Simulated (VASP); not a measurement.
# C (Fd-3m) in VASP: a series of runs, part 2 of 2

VASP 6.6.1. The steps go on from the part before.

## 6. Single point, PBEsol (strained)

Input file INCAR:

```
PREC = Accurate
ENCUT = 520
EDIFF = 1E-6
ISMEAR = 0
SIGMA = 0.02
LREAL = False
LASPH = True
NELM = 80
ALGO = Normal
ISIF = 2
LWAVE = False
LCHARG = False
GGA = PS
NBANDS = 11
```

Input file KPOINTS:

```
Automatic mesh
0
Gamma
  12 12 12
```

Input file POSCAR:

```
C
1.0
    0.0000000000      1.7908546120      1.7908546120
    1.7908546120      0.0000000000      1.7908546120
    1.7908546120      1.7908546120      0.0000000000
C
2
Direct
    0.5000000000      0.5000000000      0.5000000000
    0.7500000000      0.7500000000      0.7500000000
```

Potentials or basis: VASP PAW PBE potentials, release 64 (C).

Command:

```console
cat potpaw_PBE.64/C/POTCAR > POTCAR
mpirun -np 1 vasp_std > vasp.out
```

OUTCAR:

```text
PREC = Accurate
   ENCUT = 520
   EDIFF = 1E-6
   ISMEAR = 0
   LREAL = False
   LASPH = True
   NELM = 80
   ISIF = 2
   GGA = PS

 ion  position               nearest neighbor table
   1  0.500  0.500  0.500-   2 1.55   2 1.55   2 1.55   2 1.55
   2  0.750  0.750  0.750-   1 1.55   1 1.55   1 1.55   1 1.55

  LATTYP: Found a face centered cubic cell.
 ALAT       =     3.5817092240

  Lattice vectors:

 A1 = (   0.0000000000,   1.7908546120,   1.7908546120)
 A2 = (   1.7908546120,   0.0000000000,   1.7908546120)
 A3 = (   1.7908546120,   1.7908546120,   0.0000000000)

Analysis of symmetry for initial positions (statically):
=====================================================================
 Subroutine PRICEL returns:
 Original cell was already a primitive cell.

 Routine SETGRP: Setting up the symmetry group for a
 face centered cubic supercell.

 Subroutine GETGRP returns: Found 48 space group operations
 (whereof 24 operations were pure point group operations)
 out of a pool of 48 trial point group operations.

The static configuration has the point symmetry T_d .
 The point group associated with its full space group is O_h .

Analysis of symmetry for dynamics (positions and initial velocities):
=====================================================================
 Subroutine PRICEL returns:
 Original cell was already a primitive cell.

 Routine SETGRP: Setting up the symmetry group for a
 face centered cubic supercell.

 Subroutine GETGRP returns: Found 48 space group operations
 (whereof 24 operations were pure point group operations)
 out of a pool of 48 trial point group operations.

The dynamic configuration has the point symmetry T_d .
 The point group associated with its full space group is O_h .

 Subroutine INISYM returns: Found 48 space group operations
 (whereof 24 operations are pure point group operations),
 and found     1 'primitive' translations

----------------------------------------------------------------------------------------
[... 115 lines left out ...]
  Fermi-wavevector in a.u.,A,eV,Ry     =   1.451113  2.742206 28.650173  2.105728
  Thomas-Fermi vector in A             =   2.568647
   LORBIT       =      0    0 simple, 1 ext, 2 COOP (PROOUT), +10 PAW based schemes
   GGA     = PS    functional components
   LHFCALC =     F    Hartree Fock is set to
   AEXX    =    0.0000 exact exchange contribution
   IVDW    =     0    specifies the selected vdW correction
   LEPSILON=     F    determine dielectric tensor
   LRPA    =     F    only Hartree local field effects (RPA)
 non-spin polarized calculation
 Gauss-broadening in eV      SIGMA  =   0.02
  energy-cutoff  :      520.00
  volume of cell :       11.49
 maximum number of plane-waves:       331
   NGX =  9   NGY =  9   NGZ =  9

 number of electron       8.0000000 magnetization

 Free energy of the ion-electron system (eV)
  ---------------------------------------------------
  ext. energy  EPLUGINS =         0.00000000
  ---------------------------------------------------
  free energy    TOTEN  =       -19.24325821 eV

  energy without entropy =      -19.24325821  energy(sigma->0) =      -19.24325821

 E-fermi :   9.7142     XC(G=0): -13.3710

 val. band max:        9.5285457923   @ k =   0.0000   0.0000   0.0000
 cond. band min:      13.5351824448   @ k =   0.3333   0.3333   0.0000
 fundamental gap:      4.0066366525
 Fermi energy:         9.7142201917

 k-point     1 :       0.0000    0.0000    0.0000
  band No.  band energies     occupation
      1     -11.8252      2.00000
      2       9.5285      2.00000
      3       9.5285      2.00000
      4       9.5285      2.00000
      5      15.0333      0.00000
      6      15.0333      0.00000
      7      15.0333      0.00000
      8      22.6123      0.00000
      9      28.3247      0.00000
     10      35.8569      0.00000
     11      35.8569      0.00000
[... 309 lines left out ...]
 k-point    24 :      -0.4167    0.1667    0.0000
  band No.  band energies     occupation
      1      -5.6639      2.00000
      2      -2.9514      2.00000
      3       4.0802      2.00000
      4       5.9642      2.00000
      5      16.8989      0.00000
      6      19.6214      0.00000
      7      20.5463      0.00000
      8      24.7182      0.00000
      9      28.6100      0.00000
     10      33.4047      0.00000
     11      33.6918      0.00000

 [... further k-points ...]
[... 5 lines left out ...]
  --------------------------------------------------------------------------------------
  -------------------------------------------------------------------------------------
  Total       -0.6541453     -0.6541453     -0.6541453     -0.0000000      0.0000000     -0.0000000
  in kB      -91.2375900    -91.2375900    -91.2375900     -0.0000000      0.0000000     -0.0000000
  external PRESSURE =     -91.2375900 kB  Pullay stress =       0.0000000 kB

 VOLUME and BASIS-vectors are now :
 -----------------------------------------------------------------------------
  energy-cutoff  :      520.00
  volume of cell :       11.49
      direct lattice vectors                 reciprocal lattice vectors
     0.000000000  1.790854612  1.790854612    -0.279196310  0.279196310  0.279196310
     1.790854612  0.000000000  1.790854612     0.279196310 -0.279196310  0.279196310
     1.790854612  1.790854612  0.000000000     0.279196310  0.279196310 -0.279196310

 POSITION                                       TOTAL-FORCE (eV/Angst)
 -----------------------------------------------------------------------------------
      1.79085      1.79085      1.79085         0.000000      0.000000      0.000000
      2.68628      2.68628      2.68628        -0.000000     -0.000000      0.000000
 -----------------------------------------------------------------------------------
    total drift:                                0.000000     -0.000000      0.000000

  FREE ENERGIE OF THE ION-ELECTRON SYSTEM (eV)
  ---------------------------------------------------
  free  energy   TOTEN  =       -19.2432582144 eV

  energy  without entropy=      -19.2432582144  energy(sigma->0) =      -19.24325821
```

OSZICAR:

```text
N       E                     dE             d eps       ncg     rms          rms(c)
DAV:   1     0.269604708342E+00    0.26960E+00   -0.48310E+03  1640   0.701E+02
DAV:   2    -0.195053468458E+02   -0.19775E+02   -0.19227E+02  2053   0.128E+02
DAV:   3    -0.198810072548E+02   -0.37566E+00   -0.37507E+00  1872   0.138E+01
DAV:   4    -0.198815931309E+02   -0.58588E-03   -0.58586E-03  1697   0.684E-01
DAV:   5    -0.198815938200E+02   -0.68913E-06   -0.68911E-06  1823   0.219E-02    0.550E+00
DAV:   6    -0.194080945252E+02    0.47350E+00   -0.24184E-01  1623   0.340E+00    0.324E+00
DAV:   7    -0.192426868841E+02    0.16541E+00   -0.29198E-01  1713   0.377E+00    0.669E-01
DAV:   8    -0.192432315327E+02   -0.54465E-03   -0.73121E-03  1665   0.666E-01    0.294E-02
DAV:   9    -0.192432499404E+02   -0.18408E-04   -0.15980E-05  1868   0.359E-02    0.213E-02
DAV:  10    -0.192432583727E+02   -0.84324E-05   -0.36777E-06  1719   0.167E-02    0.449E-03
DAV:  11    -0.192432582144E+02    0.15837E-06   -0.92658E-08   941   0.265E-03
   1 F= -.19243258E+02 E0= -.19243258E+02  d E =-.726205E-42
```

Wall time 11 s (1 thread of Intel Xeon Platinum 8375C at 2.90GHz (Ice Lake), shared host); peak memory 0.12 GiB.

Results:

```yaml
Free_energy: -19.2433 eV
Pressure: -9.1 GPa
Band_gap_on_the_k_mesh: 4.01 eV, indirect (least direct gap 5.50 eV)
```

Caveat: the cell differs from its parent crystal (strained); the PAW data sets were made with another functional, which shifts forces and pressure a little.

## 7. The runs side by side

| task | cell | cutoff (eV) | gap on the mesh (eV) | pressure (GPa) |
| --- | --- | --- | --- | --- |
| single point | a = 2.513 Å, angles 60.0°, 2 atoms | 520 | 4.06 | 1.1 |
| relaxation of cell and atoms | relaxed from a = 2.522 Å, angles 60.0°, 2 atoms | 600 | 4.06 | 0.0 |
| single point | a = 2.491 Å, angles 60.0°, 2 atoms | 520 | 4.12 | 13.5 |
| single point | a = 2.465 Å, angles 60.0°, 2 atoms | 520 | 4.20 | 30.0 |
| single point | a = 2.533 Å, angles 60.0°, 2 atoms | 520 | 4.01 | -9.1 |

Alike in all rows: level PBEsol; potentials or basis VASP PAW PBE potentials, release 64 (C); no spin polarisation; k mesh 12 × 12 × 12; smearing gaussian 0.02 eV.

Caveats: the PAW data sets were made with another functional, which shifts forces and pressure a little.

Absolute energies hang on the potentials; compare differences alone.
